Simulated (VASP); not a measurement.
# ZnS (P1) in VASP: further runs

Runs on ZnS. Level: r2SCAN. Tasks: single point.

Everything below comes from runs of VASP 6.6.1. Logs are shortened: lines on timing, memory, paths and dates and some standing lists are left out, and cuts for length are marked.

**1. The cell of the first run**

The typed cell holds 4 atoms: a = 3.807 Å, b = 3.807 Å, c = 6.246 Å, α = 90.00°, β = 90.00°, γ = 120.00°.

**2. Single point, r2SCAN (atom 1 (Zn) moved by (-0.225, +0.450) A along x and z)**

Contents of POSCAR:

```
ZnS
1.0
    3.8067217473      0.0000000000      0.0000000000
   -1.9033608736      3.2967177383      0.0000000000
    0.0000000000      0.0000000000      6.2457351521
Zn S
2 2
Direct
    0.2742273584      0.6666666667      0.0774372356
    0.6666666667      0.3333333333      0.5053880710
    0.3333333333      0.6666666667      0.3796119290
    0.6666666667      0.3333333333      0.8796119290
```

Contents of INCAR.step1:

```
SYSTEM = ZnS
PREC = Accurate ; ENCUT = 520
ISMEAR = 0 ; SIGMA = 0.05
LREAL = .FALSE. ; LASPH = .TRUE.
NELM = 100 ; NBANDS = 26
GGA = PE ; ALGO = Normal
EDIFF = 1E-4 ; LWAVE = .TRUE.
LCHARG = .FALSE.
```

Contents of INCAR.step2:

```
SYSTEM = ZnS
PREC = Accurate ; ENCUT = 520
EDIFF = 1E-6 ; ISMEAR = 0
SIGMA = 0.05 ; LREAL = .FALSE.
LASPH = .TRUE. ; NELM = 100
ALGO = Normal ; ISIF = 2
LWAVE = .FALSE. ; LCHARG = .FALSE.
METAGGA = R2SCAN ; LMIXTAU = .TRUE.
NBANDS = 26 ; ISTART = 1
```

Contents of KPOINTS:

```
Automatic mesh
0
G
  6 6 4
  0 0 0
```

Potentials or basis: VASP PAW PBE potentials, release 64 (Zn, S).

Launch:

```console
$ cat potpaw_PBE.64/Zn/POTCAR potpaw_PBE.64/S/POTCAR > POTCAR
$ cp INCAR.step1 INCAR
$ mpirun -np 1 vasp_std > vasp.out
$ cp INCAR.step2 INCAR
$ mpirun -np 1 vasp_std > vasp.out
```

OUTCAR:

```text
SYSTEM = ZnS
   PREC = Accurate
   ENCUT = 520
   EDIFF = 1E-6
   ISMEAR = 0
   LREAL = .FALSE.
   LASPH = .TRUE.
   NELM = 100
   ISIF = 2
   METAGGA = R2SCAN
   ISTART = 1

 ion  position               nearest neighbor table
   1  0.274  0.667  0.077-   3 1.90   4 2.36   4 2.53   4 2.70
   2  0.667  0.333  0.505-   3 2.33   3 2.33   3 2.33   4 2.34
   3  0.333  0.667  0.380-   1 1.90   2 2.33   2 2.33   2 2.33
   4  0.667  0.333  0.880-   2 2.34   1 2.36   1 2.53   1 2.70

  LATTYP: Found a hexagonal cell.
 ALAT       =     3.8067217473
 C/A-ratio  =     1.6407122891

  Lattice vectors:

 A1 = (   3.8067217473,   0.0000000000,   0.0000000000)
 A2 = (  -1.9033608736,   3.2967177383,   0.0000000000)
 A3 = (   0.0000000000,   0.0000000000,   6.2457351521)

Analysis of symmetry for initial positions (statically):
=====================================================================
 Subroutine PRICEL returns:
 Original cell was already a primitive cell.

 Routine SETGRP: Setting up the symmetry group for a
 hexagonal supercell.

 Subroutine GETGRP returns: Found  1 space group operations
 (whereof  1 operations were pure point group operations)
 out of a pool of 24 trial point group operations.

The static configuration has the point symmetry C_1 .

Analysis of symmetry for dynamics (positions and initial velocities):
=====================================================================
 Subroutine PRICEL returns:
 Original cell was already a primitive cell.

 Routine SETGRP: Setting up the symmetry group for a
 hexagonal supercell.

 Subroutine GETGRP returns: Found  1 space group operations
 (whereof  1 operations were pure point group operations)
 out of a pool of 24 trial point group operations.

The dynamic configuration has the point symmetry C_1 .

 Subroutine INISYM returns: Found  1 space group operations
 (whereof  1 operations are pure point group operations),
 and found     1 'primitive' translations

----------------------------------------------------------------------------------------

                                     Primitive cell

  volume of cell :      78.3820

  direct lattice vectors                    reciprocal lattice vectors
     3.806721747  0.000000000  0.000000000     0.262693222  0.151666002  0.000000000
    -1.903360874  3.296717738  0.000000000     0.000000000  0.303332005  0.000000000
     0.000000000  0.000000000  6.245735152     0.000000000  0.000000000  0.160109255

  length of vectors
     3.806721747  3.806721747  6.245735152     0.303332005  0.303332005  0.160109255

  position of ions in fractional coordinates (direct lattice)
     0.274227358  0.666666667  0.077437236
     0.666666667  0.333333333  0.505388071
     0.333333333  0.666666667  0.379611929
     0.666666667  0.333333333  0.879611929

  ion indices of the primitive-cell ions
   primitive index   ion index
                 1           1
                 2           2
                 3           3
                 4           4

----------------------------------------------------------------------------------------

 KPOINTS: Automatic mesh

Automatic generation of k-mesh.
 Grid dimensions read from file:
 generate k-points for:    6    6    4

 Generating k-lattice:

  Cartesian coordinates                     Fractional coordinates (reciprocal lattice)
     0.043782204  0.025277667  0.000000000     0.166666667  0.000000000  0.000000000
     0.000000000  0.050555334  0.000000000     0.000000000  0.166666667  0.000000000
     0.000000000  0.000000000  0.040027314     0.000000000  0.000000000  0.250000000

  Length of vectors
     0.050555334  0.050555334  0.040027314

  Shift w.r.t. Gamma in fractional coordinates (k-lattice)
     0.000000000  0.000000000  0.000000000

 Subroutine IBZKPT returns following result:
 ===========================================

 Found     76 irreducible k-points:

 Following reciprocal coordinates:
            Coordinates               Weight
  0.000000  0.000000  0.000000      1.000000
  0.166667  0.000000  0.000000      2.000000
  0.000000  0.166667  0.000000      2.000000
 -0.166667  0.166667  0.000000      2.000000
  0.333333  0.000000  0.000000      2.000000
  0.000000  0.333333  0.000000      2.000000
[... 16 lines left out ...]
  0.000000  0.166667  0.250000      2.000000
 -0.166667  0.166667  0.250000      2.000000
 [... further k-points ...]
   k-points           NKPTS =     76   k-points in BZ     NKDIM =     76   number of bands    NBANDS=     26
   number of dos      NEDOS =    301   number of ions     NIONS =      4
   total plane-waves  NPLWV =  37632
   dimension x,y,z NGX =    28 NGY =   28 NGZ =   48
   dimension x,y,z NGXF=    56 NGYF=   56 NGZF=   96
   ions per type =               2   2
   NGX,Y,Z   is equivalent  to a cutoff of  12.23, 12.23, 12.78 a.u.
   NGXF,Y,Z  is equivalent  to a cutoff of  24.46, 24.46, 25.55 a.u.
 SYSTEM =  ZnS
   PREC   = accura    normal or accurate (medium, high low for compatibility)
   ISTART =      1    job   : 0-new  1-cont  2-samecut
   ICHARG =      0    charge: 1-file 2-atom 10-const
   ISPIN  =      1    spin polarized calculation?
   LNONCOLLINEAR =      F non collinear calculations
   LSORBIT =      F    spin-orbit coupling
   LASPH  =      T    aspherical Exc in radial PAW
   ENCUT  =  520.0 eV  38.22 Ry    6.18 a.u.   7.08  7.08 11.61*2*pi/ulx,y,z
   NELM   =    100;   NELMIN=  2; NELMDL=  0     # of ELM steps
   EDIFF  = 0.1E-05   stopping-criterion for ELM
   LREAL  =      F    real-space projection
   EDIFFG = 0.1E-04   stopping-criterion for IOM
   NSW    =      0    number of steps for IOM
   IBRION =     -1    ionic relax: 0-MD 1-quasi-New 2-CG
   NFREE  =      0    steps in history (QN), initial steepest desc. (CG)
   ISIF   =      2    stress and relaxation
   ISYM   =      2    0-nonsym 1-usesym 2-fastsym
   POTIM  = 0.5000    time-step for ionic-motion
   TEBEG  =    0.0;   TEEND  =   0.0 temperature during run
   PSTRESS=    0.0 pullay stress
   NELECT =      36.0000    total number of electrons
   NUPDOWN=      -1.0000    fix difference up-down
   EMIN   =  10.00;   EMAX   =-10.00  energy-range for DOS
   EFERMI =   0.00;   METHOD = LEGACY
   ISMEAR =     0;   SIGMA  =   0.05  broadening in eV -4-tet -1-fermi 0-gaus
   EFERMI_NEDOS =   21; number of points for ismear=-14 and -15
   IALGO  =     38    algorithm
   IMIX   =      4    mixing-type and parameters
     AMIX     =   0.40;   BMIX     =  1.00
     AMIX_MAG =   1.60;   BMIX_MAG =  1.00
  volume/ion in A,a.u.               =      19.60       132.24
  Fermi-wavevector in a.u.,A,eV,Ry     =   1.263097  2.386908 21.706940  1.595415
  Thomas-Fermi vector in A             =   2.396472
   LORBIT       =      0    0 simple, 1 ext, 2 COOP (PROOUT), +10 PAW based schemes
   METAGGA = R2SCAN    functional components
   LHFCALC =     F    Hartree Fock is set to
   AEXX    =    0.0000 exact exchange contribution
   IVDW    =     0    specifies the selected vdW correction
   LEPSILON=     F    determine dielectric tensor
   LRPA    =     F    only Hartree local field effects (RPA)
 non-spin polarized calculation
 Gauss-broadening in eV      SIGMA  =   0.05
  energy-cutoff  :      520.00
  volume of cell :       78.38
 maximum number of plane-waves:      2130
   NGX = 15   NGY = 15   NGZ = 23

 number of electron      36.0000002 magnetization

 Free energy of the ion-electron system (eV)
  ---------------------------------------------------
  ext. energy  EPLUGINS =         0.00000000
  ---------------------------------------------------
  free energy    TOTEN  =       -36.29253630 eV

  energy without entropy =      -36.29253630  energy(sigma->0) =      -36.29253630

 E-fermi :   2.7460     XC(G=0): -10.2981

 val. band max:        2.4897927444   @ k =   0.0000   0.0000   0.0000
 cond. band min:       4.4515740659   @ k =   0.0000   0.0000   0.0000
 fundamental gap:      1.9617813215
 Fermi energy:         2.7459942105

 k-point     1 :       0.0000    0.0000    0.0000
  band No.  band energies     occupation
      1     -12.7561      2.00000
      2     -10.2082      2.00000
      3      -5.6089      2.00000
      4      -5.2158      2.00000
      5      -5.1685      2.00000
      6      -4.7050      2.00000
[... 18 lines left out ...]
     25      10.4703      0.00000
     26      11.7504      0.00000

 k-point     2 :       0.1667    0.0000    0.0000
  band No.  band energies     occupation
      1     -12.6092      2.00000
      2     -10.0948      2.00000
      3      -5.5595      2.00000
      4      -5.2385      2.00000
      5      -5.1411      2.00000
      6      -4.7174      2.00000
[... 18 lines left out ...]
     25      10.7761      0.00000
     26      11.2565      0.00000

 k-point     3 :       0.0000    0.1667    0.0000
  band No.  band energies     occupation
      1     -12.6106      2.00000
      2     -10.0955      2.00000
      3      -5.5543      2.00000
      4      -5.2304      2.00000
      5      -5.1544      2.00000
      6      -4.7026      2.00000
[... 18 lines left out ...]
     25      10.7242      0.00000
     26      11.2389      0.00000

 k-point     4 :      -0.1667    0.1667    0.0000
  band No.  band energies     occupation
      1     -12.6113      2.00000
      2     -10.0986      2.00000
      3      -5.5485      2.00000
      4      -5.2140      2.00000
      5      -5.1801      2.00000
      6      -4.6970      2.00000
[... 18 lines left out ...]
     25      10.6891      0.00000
     26      11.3046      0.00000
[... 496 lines left out ...]
      1     -12.5793      2.00000
      2     -10.1668      2.00000
      3      -5.5789      2.00000
      4      -5.2366      2.00000
      5      -5.1441      2.00000
      6      -4.7697      2.00000
[... 18 lines left out ...]
     25      10.6544      0.00000
     26      11.1826      0.00000

 k-point    23 :       0.0000    0.1667    0.2500
  band No.  band energies     occupation
      1     -12.5817      2.00000
      2     -10.1643      2.00000
      3      -5.5734      2.00000
      4      -5.2330      2.00000
      5      -5.1516      2.00000
      6      -4.7569      2.00000
[... 18 lines left out ...]
     25      10.5198      0.00000
     26      10.9861      0.00000

 k-point    24 :      -0.1667    0.1667    0.2500
  band No.  band energies     occupation
      1     -12.5839      2.00000
      2     -10.1622      2.00000
      3      -5.5721      2.00000
      4      -5.2025      2.00000
      5      -5.1786      2.00000
      6      -4.7339      2.00000
[... 18 lines left out ...]
     25      10.6422      0.00000
     26      11.3130      0.00000

 [... further k-points ...]
[... 5 lines left out ...]
  --------------------------------------------------------------------------------------
  -------------------------------------------------------------------------------------
  Total       -0.2969922     -0.7241977     10.2305332     -0.0748119      0.1394521      1.4943267
  in kB       -6.0707052    -14.8030509    209.1184685     -1.5292023      2.8504873     30.5449685
  external PRESSURE =      62.7482375 kB  Pullay stress =       0.0000000 kB

 VOLUME and BASIS-vectors are now :
 -----------------------------------------------------------------------------
  energy-cutoff  :      520.00
  volume of cell :       78.38
      direct lattice vectors                 reciprocal lattice vectors
     3.806721747  0.000000000  0.000000000     0.262693222  0.151666002  0.000000000
    -1.903360874  3.296717738  0.000000000     0.000000000  0.303332005  0.000000000
     0.000000000  0.000000000  6.245735152     0.000000000  0.000000000  0.160109255

 POSITION                                       TOTAL-FORCE (eV/Angst)
 -----------------------------------------------------------------------------------
     -0.22500      2.19781      0.48365        -0.386140      0.108504     -8.163657
      1.90336      1.09891      3.15652         0.063951     -0.005443      0.972244
     -0.00000      2.19781      2.37096         0.668227      0.029722      6.347244
      1.90336      1.09891      5.49382        -0.346038     -0.132783      0.844170
 -----------------------------------------------------------------------------------
    total drift:                               -0.004288     -0.002556      0.023368

  FREE ENERGIE OF THE ION-ELECTRON SYSTEM (eV)
  ---------------------------------------------------
  free  energy   TOTEN  =       -36.2925363012 eV

  energy  without entropy=      -36.2925363012  energy(sigma->0) =      -36.29253630
```

It took 8.5 min on 1 thread of Oxide Virtual Turin-like, shared host; peak memory 0.25 GiB.

What came out:

| Property | Result |
| --- | --- |
| Free energy | -36.2925 eV |
| Pressure | 6.3 GPa |
| Largest force | 8.174 eV/Å |
| Band gap on the k mesh | 1.96 eV |

Forces in eV/Å, atoms in the order of the input:
```
Zn  -0.386  0.109 -8.164
Zn   0.064 -0.005  0.972
S    0.668  0.030  6.347
S   -0.346 -0.133  0.844
```

Stress tensor (GPa, compression positive):
```
-0.61 -0.15  3.05
-0.15 -1.48  0.29
 3.05  0.29 20.91
```

Levels at points of the mesh, in eV from the valence-band top:
| k point | band 16 | band 17 | band 18 | band 19 | band 20 | band 21 |
| --- | --- | --- | --- | --- | --- | --- |
| (0.00, 0.00, 0.00) | -0.99 | -0.18 | 0.00 | 1.96 | 3.51 | 5.85 |
| (0.50, 0.00, 0.00) | -3.17 | -2.68 | -0.70 | 3.20 | 4.47 | 4.91 |
| (0.00, 0.50, 0.00) | -3.17 | -2.59 | -0.72 | 3.13 | 4.40 | 4.64 |
| (0.50, 0.50, 0.00) | -3.24 | -2.44 | -0.78 | 3.16 | 4.33 | 4.43 |
| (0.00, 0.00, 0.50) | -1.81 | -0.47 | -0.12 | 2.92 | 4.47 | 5.94 |
| (0.50, 0.00, 0.50) | -2.72 | -1.96 | -1.10 | 2.79 | 3.33 | 4.80 |
| (0.00, 0.50, 0.50) | -2.70 | -1.96 | -1.10 | 2.76 | 3.33 | 4.80 |
| (0.50, 0.50, 0.50) | -2.52 | -1.94 | -1.24 | 2.72 | 3.29 | 4.86 |

Caveat: the cell differs from its parent crystal (atom 1 (Zn) moved by (-0.225, +0.450) A along x and z); the stress differs along the axes, from -1 to 21 GPa; the PAW data sets were made with another functional, which shifts forces and pressure a little.

(Part 1 of 2 ends here.)
